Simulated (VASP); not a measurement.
# Ta4Br (Im-3m) in VASP: a series of runs, part 2 of 2

VASP 6.6.1.

## (4) Single point, PBE

INCAR

```
PREC     = Accurate       # precision mode
ENCUT    = 520            # plane-wave cutoff, eV
EDIFF    = 1E-7           # SCF threshold, eV
ISMEAR   = 0              # smearing method
SIGMA    = 0.1            # smearing width, eV
LREAL    = F              # projectors in reciprocal space
LASPH    = T              # aspherical terms in the spheres
NELM     = 100            # most SCF steps
ALGO     = Normal         # electronic algorithm
ISIF     = 2              # what is computed and relaxed
LWAVE    = F              # write WAVECAR
LCHARG   = F              # write CHGCAR
GGA      = PE             # functional
NBANDS   = 34             # bands
```

KPOINTS

```
regular mesh
0
Gamma
  10 10 10
```

POSCAR

```
Ta4Br
1.0
   -2.9609593151      2.9609593151      2.9609593151
    2.9609593151     -2.9609593151      2.9609593151
    2.9609593151      2.9609593151     -2.9609593151
Ta Br
4 1
Direct
    0.0000000000      0.0000000000      0.5000000000
    0.5000000000      0.0000000000      0.0000000000
    0.5000000000      0.5000000000      0.5000000000
    0.0000000000      0.5000000000      0.0000000000
    0.0000000000      0.0000000000      0.0000000000
```

Potentials or basis: VASP PAW PBE potentials, release 64 (Ta_pv, Br).

Launch:

```
cat potpaw_PBE.64/Ta_pv/POTCAR potpaw_PBE.64/Br/POTCAR > POTCAR
mpirun -np 1 vasp_std > vasp.out
```

OUTCAR:

```text
PREC = Accurate
   ENCUT = 520
   EDIFF = 1E-7
   ISMEAR = 0
   LREAL = F
   LASPH = T
   NELM = 100
   ISIF = 2
   GGA = PE

 ion  position               nearest neighbor table
   1  0.000  0.000  0.500-   5 2.56   5 2.56   4 2.96   2 2.96   3 2.96   4 2.96   2 2.96   3 2.96

   2  0.500  0.000  0.000-   5 2.56   5 2.56   4 2.96   1 2.96   3 2.96   3 2.96   1 2.96   4 2.96

   3  0.500  0.500  0.500-   5 2.56   5 2.56   4 2.96   1 2.96   2 2.96   4 2.96   1 2.96   2 2.96

   4  0.000  0.500  0.000-   5 2.56   5 2.56   3 2.96   1 2.96   2 2.96   1 2.96   3 2.96   2 2.96

   5  0.000  0.000  0.000-   1 2.56   2 2.56   3 2.56   4 2.56   1 2.56   4 2.56   2 2.56   3 2.56

  LATTYP: Found a body centered cubic cell.
 ALAT       =     5.9219186302

  Lattice vectors:

 A1 = (  -2.9609593151,   2.9609593151,   2.9609593151)
 A2 = (   2.9609593151,  -2.9609593151,   2.9609593151)
 A3 = (   2.9609593151,   2.9609593151,  -2.9609593151)

Analysis of symmetry for initial positions (statically):
=====================================================================
 Subroutine PRICEL returns:
 Original cell was already a primitive cell.

 Routine SETGRP: Setting up the symmetry group for a
 body centered cubic supercell.

 Subroutine GETGRP returns: Found 48 space group operations
 (whereof 48 operations were pure point group operations)
 out of a pool of 48 trial point group operations.

The static configuration has the point symmetry O_h .

Analysis of symmetry for dynamics (positions and initial velocities):
=====================================================================
 Subroutine PRICEL returns:
 Original cell was already a primitive cell.

 Routine SETGRP: Setting up the symmetry group for a
 body centered cubic supercell.

 Subroutine GETGRP returns: Found 48 space group operations
[... 126 lines left out ...]
   IALGO  =     38    algorithm
   IMIX   =      4    mixing-type and parameters
     AMIX     =   0.40;   BMIX     =  1.00
     AMIX_MAG =   1.60;   BMIX_MAG =  1.00
  volume/ion in A,a.u.               =      20.77       140.15
  Fermi-wavevector in a.u.,A,eV,Ry     =   1.291653  2.440870 22.699510  1.668367
  Thomas-Fermi vector in A             =   2.423409
   LORBIT       =      0    0 simple, 1 ext, 2 COOP (PROOUT), +10 PAW based schemes
   GGA     = PE    functional components
   LHFCALC =     F    Hartree Fock is set to
   AEXX    =    0.0000 exact exchange contribution
   IVDW    =     0    specifies the selected vdW correction
   LEPSILON=     F    determine dielectric tensor
   LRPA    =     F    only Hartree local field effects (RPA)
 non-spin polarized calculation
 Gauss-broadening in eV      SIGMA  =   0.10
  energy-cutoff  :      520.00
  volume of cell :      103.84
 maximum number of plane-waves:      2826
 NGX is ok and might be reduce to    40

 number of electron      51.0000001 magnetization

 Free energy of the ion-electron system (eV)
  ---------------------------------------------------
  ext. energy  EPLUGINS =         0.00000000
  ---------------------------------------------------
  free energy    TOTEN  =       -41.56943449 eV

  energy without entropy =      -41.54498282  energy(sigma->0) =      -41.55720865

 E-fermi :   5.5219     XC(G=0): -11.4818

 val. band max:        5.5203406058   @ k =  -0.2000   0.3000   0.1000
 cond. band min:       5.5255867457   @ k =  -0.4000   0.5000   0.3000
 fundamental gap:      0.0052461399
 Fermi energy:         5.5218878196

 k-point     1 :       0.0000    0.0000    0.0000
  band No.  band energies     occupation
      1     -29.6424      2.00000
      2     -29.6424      2.00000
      3     -29.6424      2.00000
      4     -29.3410      2.00000
      5     -29.3410      2.00000
      6     -29.3410      2.00000
[... 877 lines left out ...]
     33       7.9524      0.00000
     34       8.0064      0.00000

 [... further k-points ...]

------------------------ aborting loop because EDIFF is reached ----------------------------------------

  FORCE on cell =-STRESS in cart. coord.  units (eV):
  Direction    XX          YY          ZZ          XY          YZ          ZX
  --------------------------------------------------------------------------------------
  -------------------------------------------------------------------------------------
  Total        0.0761284      0.0761284      0.0761284      0.0000000      0.0000000      0.0000000
  in kB        1.1746277      1.1746277      1.1746277      0.0000000      0.0000000      0.0000000
  external PRESSURE =       1.1746277 kB  Pullay stress =       0.0000000 kB

 VOLUME and BASIS-vectors are now :
 -----------------------------------------------------------------------------
  energy-cutoff  :      520.00
  volume of cell :      103.84
      direct lattice vectors                 reciprocal lattice vectors
    -2.960959315  2.960959315  2.960959315     0.000000000  0.168864191  0.168864191
     2.960959315 -2.960959315  2.960959315     0.168864191  0.000000000  0.168864191
     2.960959315  2.960959315 -2.960959315     0.168864191  0.168864191  0.000000000

 POSITION                                       TOTAL-FORCE (eV/Angst)
 -----------------------------------------------------------------------------------
      1.48048      1.48048     -1.48048        -0.000000      0.000000      0.000000
     -1.48048      1.48048      1.48048         0.000000      0.000000      0.000000
      1.48048      1.48048      1.48048         0.000000      0.000000     -0.000000
      1.48048     -1.48048      1.48048        -0.000000     -0.000000     -0.000000
      0.00000      0.00000      0.00000        -0.000000      0.000000     -0.000000
 -----------------------------------------------------------------------------------
    total drift:                                0.000000     -0.000000      0.000000

  FREE ENERGIE OF THE ION-ELECTRON SYSTEM (eV)
  ---------------------------------------------------
  free  energy   TOTEN  =       -41.5694344937 eV

  energy  without entropy=      -41.5449828152  energy(sigma->0) =      -41.55720865
```

OSZICAR:

```text
N       E                     dE             d eps       ncg     rms          rms(c)
DAV:   1     0.477775147371E+03    0.47778E+03   -0.27556E+04  3196   0.148E+03
DAV:   2    -0.207241757190E+02   -0.49850E+03   -0.48474E+03  3638   0.432E+02
DAV:   3    -0.424856909117E+02   -0.21762E+02   -0.21122E+02  4124   0.790E+01
DAV:   4    -0.430703000467E+02   -0.58461E+00   -0.57151E+00  4062   0.114E+01
DAV:   5    -0.430861636867E+02   -0.15864E-01   -0.15823E-01  4184   0.156E+00    0.236E+01
DAV:   6    -0.418594322120E+02    0.12267E+01   -0.18002E+00  3754   0.756E+00    0.120E+01
DAV:   7    -0.415744079372E+02    0.28502E+00   -0.13740E+00  4060   0.637E+00    0.147E+00
DAV:   8    -0.415691535259E+02    0.52544E-02   -0.57023E-02  3870   0.125E+00    0.391E-01
DAV:   9    -0.415694398505E+02   -0.28632E-03   -0.22364E-03  4386   0.219E-01    0.134E-01
DAV:  10    -0.415694436065E+02   -0.37560E-05   -0.17260E-04  3882   0.709E-02    0.208E-02
DAV:  11    -0.415694359180E+02    0.76884E-05   -0.88652E-06  4308   0.181E-02    0.812E-03
DAV:  12    -0.415694345412E+02    0.13768E-05   -0.40459E-07  3614   0.392E-03    0.218E-03
DAV:  13    -0.415694344937E+02    0.47467E-07   -0.54056E-08  2774   0.156E-03
   1 F= -.41569434E+02 E0= -.41557209E+02  d E =-.244517E-01
```

Run time: 58 s. Hardware: 1 thread of Intel Xeon 6975P-C (Granite Rapids), shared host; peak memory 0.32 GiB.

What came out:

```
Free energy            : -41.5694 eV
Pressure               : 0.1 GPa
Band gap on the k mesh : zero (an odd number of electrons rules out a gap without spin polarisation)
```

Caveat: spin-orbit coupling is left out, which moves the levels of the heavy elements.

## (5) Relaxation of cell and atoms, PBE

INCAR

```
ALGO     = Normal         # electronic algorithm
EDIFF    = 1E-7           # SCF threshold, eV
EDIFFG   = -0.01          # ionic threshold
ENCUT    = 600            # plane-wave cutoff, eV
GGA      = PE             # functional
IBRION   = 2              # ionic algorithm
ISIF     = 3              # what is computed and relaxed
ISMEAR   = 0              # smearing method
LASPH    = T              # aspherical terms in the spheres
LCHARG   = F              # write CHGCAR
LREAL    = F              # projectors in reciprocal space
LWAVE    = F              # write WAVECAR
NELM     = 100            # most SCF steps
NSW      = 100            # ionic steps
PREC     = Accurate       # precision mode
SIGMA    = 0.1            # smearing width, eV
```

KPOINTS

```
k-points
0
Gamma
  10 10 10
```

Changes to POSCAR since step 4:

```diff
@@ -2,5 +2,5 @@
 1.0
-   -2.9609593151      2.9609593151      2.9609593151
-    2.9609593151     -2.9609593151      2.9609593151
-    2.9609593151      2.9609593151     -2.9609593151
+   -2.9627005200      2.9627005200      2.9627005200
+    2.9627005200     -2.9627005200      2.9627005200
+    2.9627005200      2.9627005200     -2.9627005200
 Ta Br
```

Launch:

```
cat potpaw_PBE.64/Ta_pv/POTCAR potpaw_PBE.64/Br/POTCAR > POTCAR
mpirun -np 1 vasp_std > vasp.out
```

Run time: 2.6 min. Hardware: 1 thread of Intel Xeon 6975P-C (Granite Rapids), shared host; peak memory 0.37 GiB.

It converged, with:

```
Free energy                           : -41.5705 eV
Relaxed volume                        : 20.79 Å³/atom
Relaxed cell                          : a = 5.130 Å, b = 5.130 Å, c = 5.130 Å, α = 109.47°, β = 109.47°, γ = 109.47°
Space group after relaxing (to 0.1 Å) : Im-3m (No. 229)
Energy gained by relaxing             : 0.0 meV/atom
Ionic steps                           : 3
Pressure after relaxing               : 0.0 GPa
Band gap on the k mesh                : zero (an odd number of electrons rules out a gap without spin polarisation)
```

Final structure:
```
CELL_PARAMETERS angstrom
-2.96186 2.96186 2.96186
2.96186 -2.96186 2.96186
2.96186 2.96186 -2.96186
ATOMIC_POSITIONS crystal
Ta 0.00000 0.00000 0.50000
Ta 0.50000 0.00000 0.00000
Ta 0.50000 0.50000 0.50000
Ta 0.00000 0.50000 0.00000
Br 0.00000 0.00000 0.00000
```

Levels at points of the mesh, in eV from the Fermi level:
| k point | band 22 | band 23 | band 24 | band 25 | band 26 | band 27 | band 28 | band 29 | band 30 |
| --- | --- | --- | --- | --- | --- | --- | --- | --- | --- |
| (0.00, 0.00, 0.00) | -2.83 | -2.65 | -2.65 | 0.74 | 0.74 | 0.74 | 1.62 | 1.97 | 1.97 |
| (0.50, 0.00, 0.00) | -1.56 | -1.37 | -0.37 | -0.15 | -0.03 | 0.15 | 0.33 | 0.75 | 0.90 |
| (0.50, 0.50, 0.50) | -2.05 | -1.13 | -1.13 | -0.11 | -0.11 | -0.11 | 1.44 | 1.44 | 1.44 |

Caveat: spin-orbit coupling is left out, which moves the levels of the heavy elements.

## (6) Overview

| task | cell | k mesh | cutoff (eV) | gap on the mesh (eV) | pressure (GPa) | relaxed volume (Å³/atom) |
| --- | --- | --- | --- | --- | --- | --- |
| single point | a = 5.132 Å, angles 109.5°, 5 atoms | 4 × 4 × 4 | 520 | none | -0.2 | - |
| relaxation of cell and atoms | relaxed from a = 5.014 Å, angles 109.5°, 5 atoms | 4 × 4 × 4 | 600 | none | 0.0 | 20.79 |
| single point | a = 5.129 Å, angles 109.5°, 5 atoms | 10 × 10 × 10 | 520 | none | 0.1 | - |
| relaxation of cell and atoms | relaxed from a = 5.132 Å, angles 109.5°, 5 atoms | 10 × 10 × 10 | 600 | none | 0.0 | 20.79 |

Alike in all rows: level PBE; potentials or basis VASP PAW PBE potentials, release 64 (Ta_pv, Br); no spin polarisation; smearing gaussian 0.1 eV.

Caveats: some runs use coarse meshes; spin-orbit coupling is left out, which moves the levels of the heavy elements.

Total energies depend on the potentials used, so only differences within one code and one set of settings carry meaning.

The gap in the log of VASP goes by the Fermi energy; the results here count the filled bands.